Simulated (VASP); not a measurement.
Wanted: the native input for a VASP 6.6.1 run.

* Task: single point
* Functional: LDA
* Potentials or basis: VASP PAW LDA potentials, release 64 (Ba_sv, H, I)
* Cutoff: 520 eV
* k mesh: 5 × 5 × 3
* Occupations: gaussian, width 0.01 eV
* Spin: no spin polarisation
* Dipole correction: no
* Further INCAR settings: ALGO = Normal; EDIFF = 1e-06; NBANDS = 24

The structure of Ba2H3I lies in POSCAR:

```
Ba2H3I
1.0
    4.3847839364      0.0000002790      0.0000000000
   -2.1923922098      3.7973341395      0.0000000000
    0.0000000000      0.0000000000      7.7891974169
Ba H I
2 3 1
Direct
    0.6666666667      0.3333333333      0.6864903148
    0.3333333333      0.6666666667      0.3135096852
    0.6666666667      0.3333333333      0.3545103768
    0.3333333333      0.6666666667      0.6454896232
    0.0000000000      0.0000000000      0.5000000000
    0.0000000000      0.0000000000      0.0000000000
```

These files were run (other wordings do the same):

INCAR

```
SYSTEM = Ba2H3I
PREC = Accurate
ENCUT = 520
EDIFF = 1E-6
ISMEAR = 0
SIGMA = 0.01
LREAL = .False.
LASPH = .True.
NELM = 100
ALGO = Normal
ISIF = 2
LWAVE = .False.
LCHARG = .False.
GGA = CA
NBANDS = 24
```

KPOINTS

```
regular mesh
0
Gamma
  5 5 3
  0 0 0
```

Potentials or basis: VASP PAW LDA potentials, release 64 (Ba_sv, H, I).

The run is started by

```console
$ cat potpaw_LDA.64/Ba_sv/POTCAR potpaw_LDA.64/H/POTCAR potpaw_LDA.64/I/POTCAR > POTCAR
$ mpirun -np 1 vasp_std > vasp.out
```

Results of the run:

```json
{
 "Pressure": "0.6 GPa",
 "Largest force": "0.062 eV/Å",
 "Band gap on the k mesh": "1.95 eV (least direct gap 2.30 eV)"
}
```

Caveat: spin-orbit coupling is left out, which moves the levels of the heavy elements.

Run time: 34 s on 1 thread of AMD EPYC 7R13 Processor (Zen 3), on a shared host, peak memory 0.2 GiB.
